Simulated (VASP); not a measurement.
# WSe2 in VASP: single point with r2SCAN

Aim: the single point of WSe2 with r2SCAN.

Program: VASP 6.6.1. These are calculated values, not measurements. Logs are shortened: lines on timing, memory, paths and dates and some standing lists are left out, and cuts for length are marked.

**1. The cell of the first run**

The cell holds a slab with vacuum, 9 atoms: a = 3.315 Å, b = 3.315 Å, c = 29.885 Å, α = 90.38°, β = 89.68°, γ = 120.00°.

**2. Single point, r2SCAN**

Contents of POSCAR:

```
WSe2
1.0
    3.3151956649      0.0000989012      0.0093097682
   -1.6575121815      2.8707855919     -0.0109201772
    0.0837044157     -0.0650459501     29.8852404943
W Se
3 6
Direct
    0.6680953683      0.3342916488     -0.0000398385
    0.3373511871      0.6599214895      0.7706969260
    0.3278659803      0.6724175596      0.2293435988
    0.3331856985      0.6701722698      0.0555676220
    0.6691451430      0.3291096158      0.8263077324
    0.6596625751      0.3417049857      0.2849134581
    0.3361936226      0.6650085702      0.9443524074
    0.6723028504      0.3241160553      0.7151258671
    0.6628642413      0.3365911385      0.1737322267
```

Contents of INCAR.step1:

```
PREC = Accurate
ENCUT = 520
ISMEAR = 0
SIGMA = 0.05
LREAL = False
LASPH = True
NELM = 60
NBANDS = 49
GGA = PE
ALGO = Normal
EDIFF = 1E-4
LWAVE = True
LCHARG = False
```

Contents of INCAR.step2:

```
PREC = Accurate
ENCUT = 520
EDIFF = 1E-6
ISMEAR = 0
SIGMA = 0.05
LREAL = False
LASPH = True
NELM = 60
ALGO = Normal
ISIF = 2
LWAVE = False
LCHARG = False
METAGGA = R2SCAN
LMIXTAU = True
NBANDS = 49
ISTART = 1
```

Contents of KPOINTS:

```
regular mesh
0
Gamma
  6 6 1
```

Potentials or basis: VASP PAW PBE potentials, release 64 (W_sv, Se).

Command:

```console
cat potpaw_PBE.64/W_sv/POTCAR potpaw_PBE.64/Se/POTCAR > POTCAR
cp INCAR.step1 INCAR
mpirun -np 1 vasp_std > vasp.out
cp INCAR.step2 INCAR
mpirun -np 1 vasp_std > vasp.out
```

OUTCAR:

```text
PREC = Accurate
   ENCUT = 520
   EDIFF = 1E-6
   ISMEAR = 0
   LREAL = False
   LASPH = True
   NELM = 60
   ISIF = 2
   METAGGA = R2SCAN
   ISTART = 1

 ion  position               nearest neighbor table
   1  0.668  0.334  1.000-   7 2.53   4 2.53   4 2.53   7 2.53   4 2.53   7 2.53
   2  0.337  0.660  0.771-   8 2.53   8 2.53   8 2.53   5 2.53   5 2.53   5 2.53
   3  0.328  0.672  0.229-   6 2.53   6 2.53   6 2.53   9 2.53   9 2.53   9 2.53
   4  0.333  0.670  0.056-   1 2.53   1 2.53   1 2.53
   5  0.669  0.329  0.826-   2 2.53   2 2.53   2 2.53
   6  0.660  0.342  0.285-   3 2.53   3 2.53   3 2.53
   7  0.336  0.665  0.944-   1 2.53   1 2.53   1 2.53
   8  0.672  0.324  0.715-   2 2.53   2 2.53   2 2.53
   9  0.663  0.337  0.174-   3 2.53   3 2.53   3 2.53

  LATTYP: Found a triclinic cell.
 ALAT       =     3.3149473294
 B/A-ratio  =     1.0000463686
 C/A-ratio  =     9.0153554592
 COS(alpha) =     0.0009701052
 COS(beta)  =     0.0065795423
 COS(gamma) =     0.4999443272

  Lattice vectors:

 A1 = (  -1.6575121815,   2.8707855919,  -0.0109201772)
 A2 = (   1.6576834834,   2.8708844931,  -0.0016104090)
 A3 = (  -0.0837044157,   0.0650459501, -29.8852404943)

Analysis of symmetry for initial positions (statically):
=====================================================================
 Subroutine PRICEL returns:
 Original cell was already a primitive cell.

 Routine SETGRP: Setting up the symmetry group for a
 triclinic supercell.

 Subroutine GETGRP returns: Found  1 space group operations
 (whereof  1 operations were pure point group operations)
 out of a pool of  2 trial point group operations.

The static configuration has the point symmetry C_1 .

Analysis of symmetry for dynamics (positions and initial velocities):
=====================================================================
 Subroutine PRICEL returns:
 Original cell was already a primitive cell.

 Routine SETGRP: Setting up the symmetry group for a
 triclinic supercell.

 Subroutine GETGRP returns: Found  1 space group operations
 (whereof  1 operations were pure point group operations)
 out of a pool of  2 trial point group operations.

The dynamic configuration has the point symmetry C_1 .
[... 109 lines left out ...]
   LREAL  =      F    real-space projection
   EDIFFG = 0.1E-04   stopping-criterion for IOM
   NSW    =      0    number of steps for IOM
   IBRION =     -1    ionic relax: 0-MD 1-quasi-New 2-CG
   NFREE  =      0    steps in history (QN), initial steepest desc. (CG)
   ISIF   =      2    stress and relaxation
   ISYM   =      2    0-nonsym 1-usesym 2-fastsym
   POTIM  = 0.5000    time-step for ionic-motion
   TEBEG  =    0.0;   TEEND  =   0.0 temperature during run
   PSTRESS=    0.0 pullay stress
   NELECT =      78.0000    total number of electrons
   NUPDOWN=      -1.0000    fix difference up-down
   EMIN   =  10.00;   EMAX   =-10.00  energy-range for DOS
   EFERMI =   0.00;   METHOD = LEGACY
   ISMEAR =     0;   SIGMA  =   0.05  broadening in eV -4-tet -1-fermi 0-gaus
   EFERMI_NEDOS =   21; number of points for ismear=-14 and -15
   IALGO  =     38    algorithm
   IMIX   =      4    mixing-type and parameters
     AMIX     =   0.40;   BMIX     =  1.00
     AMIX_MAG =   1.60;   BMIX_MAG =  1.00
  volume/ion in A,a.u.               =      31.60       213.27
  Fermi-wavevector in a.u.,A,eV,Ry     =   1.063613  2.009936 15.391887  1.131272
  Thomas-Fermi vector in A             =   2.199103
   LORBIT       =      0    0 simple, 1 ext, 2 COOP (PROOUT), +10 PAW based schemes
   METAGGA = R2SCAN    functional components
   LHFCALC =     F    Hartree Fock is set to
   AEXX    =    0.0000 exact exchange contribution
   IVDW    =     0    specifies the selected vdW correction
   LEPSILON=     F    determine dielectric tensor
   LRPA    =     F    only Hartree local field effects (RPA)
 non-spin polarized calculation
 Gauss-broadening in eV      SIGMA  =   0.05
  energy-cutoff  :      520.00
  volume of cell :      284.43
 maximum number of plane-waves:      7706
 NGX is ok and might be reduce to    28

 number of electron      77.9999997 magnetization

 Free energy of the ion-electron system (eV)
  ---------------------------------------------------
  ext. energy  EPLUGINS =         0.00000000
  ---------------------------------------------------
  free energy    TOTEN  =      -245.33812698 eV

  energy without entropy =     -245.33812698  energy(sigma->0) =     -245.33812698

 E-fermi :   2.3526     XC(G=0):  -7.6828

 val. band max:        1.9146850024   @ k =   0.0000   0.0000   0.0000
 cond. band min:       3.4168006600   @ k =   0.3333   0.3333   0.0000
 fundamental gap:      1.5021156576
 Fermi energy:         2.3526321815

 k-point     1 :       0.0000    0.0000    0.0000
  band No.  band energies     occupation
      1     -74.2278      2.00000
      2     -74.2265      2.00000
      3     -74.2265      2.00000
      4     -37.8086      2.00000
      5     -37.8070      2.00000
      6     -37.8069      2.00000
[... 1029 lines left out ...]
     48       6.1280      0.00000
     49       6.3756      0.00000

------------------------ aborting loop because EDIFF is reached ----------------------------------------

  FORCE on cell =-STRESS in cart. coord.  units (eV):
  Direction    XX          YY          ZZ          XY          YZ          ZX
  --------------------------------------------------------------------------------------
  -------------------------------------------------------------------------------------
  Total        0.3252969      0.3359677      0.4183353     -0.0030679      0.0014665     -0.0007111
  in kB        1.8324067      1.8925155      2.3564942     -0.0172815      0.0082611     -0.0040059
  external PRESSURE =       2.0271388 kB  Pullay stress =       0.0000000 kB

 VOLUME and BASIS-vectors are now :
 -----------------------------------------------------------------------------
  energy-cutoff  :      520.00
  volume of cell :      284.43
      direct lattice vectors                 reciprocal lattice vectors
     3.315195665  0.000098901  0.009309768     0.301637434  0.174155338 -0.000465791
    -1.657512182  2.870785592 -0.010920177    -0.000012521  0.348332362  0.000758189
     0.083704416 -0.065045950 29.885240494    -0.000093970  0.000073030  0.033461756

 POSITION                                       TOTAL-FORCE (eV/Angst)
 -----------------------------------------------------------------------------------
      1.74448      0.89470     29.88662        -0.003303     -0.001572     -0.000061
      0.08907      1.84440     23.02840         0.001909      0.000572     -0.000518
     -0.00840      1.91548      6.84970         0.001386      0.003459     -0.000440
     -0.00159      1.92034      1.65644         0.001385     -0.001486      0.044997
      1.74201      0.89112     24.69704         0.000499     -0.000061      0.045304
      1.64438      0.96249      8.51712         0.001055     -0.002357      0.047294
      0.09133      1.84770     28.21807         0.001287      0.002518     -0.044459
      1.75145      0.88402     21.37443        -0.001168     -0.001093     -0.046619
      1.65416      0.95505      5.19452        -0.003052      0.000020     -0.045498
 -----------------------------------------------------------------------------------
    total drift:                                0.000058      0.000025     -0.000009

  FREE ENERGIE OF THE ION-ELECTRON SYSTEM (eV)
  ---------------------------------------------------
  free  energy   TOTEN  =      -245.3381269833 eV

  energy  without entropy=     -245.3381269833  energy(sigma->0) =     -245.33812698
```

OUTCAR.step1:

```text
PREC = Accurate
   ENCUT = 520
   ISMEAR = 0
   LREAL = False
   LASPH = True
[... 1286 lines left out ...]
      1.64438      0.96249      8.51712         0.000130     -0.001539      0.386085
      0.09133      1.84770     28.21807         0.002288      0.001687     -0.341812
      1.75145      0.88402     21.37443        -0.000174     -0.001792     -0.386970
      1.65416      0.95505      5.19452        -0.002054     -0.000778     -0.341282
 -----------------------------------------------------------------------------------
    total drift:                                0.000118      0.000111     -0.000892

  FREE ENERGIE OF THE ION-ELECTRON SYSTEM (eV)
  ---------------------------------------------------
  free  energy   TOTEN  =       -64.8264543257 eV

  energy  without entropy=      -64.8264543257  energy(sigma->0) =      -64.82645433
```

Wall time 34 min (1 thread of Oxide Virtual Turin-like, shared host); peak memory 0.54 GiB.

Results:

```yaml
Free_energy: -245.3381 eV
Largest_force: 0.047 eV/Å
Band_gap_on_the_k_mesh: 1.50 eV (least direct gap 1.60 eV)
```

Forces in eV/Å, atoms in the order of the input:
```
W   -0.003 -0.002  0.000
W    0.002  0.001 -0.001
W    0.001  0.003  0.000
Se   0.001 -0.001  0.045
Se   0.000  0.000  0.045
Se   0.001 -0.002  0.047
Se   0.001  0.003 -0.044
Se  -0.001 -0.001 -0.047
Se  -0.003  0.000 -0.045
```

Caveat: there is no dipole correction, which matters where the two faces differ; the PAW data sets were made with another functional, which shifts forces and pressure a little; spin-orbit coupling is left out, which moves the levels of the heavy elements.
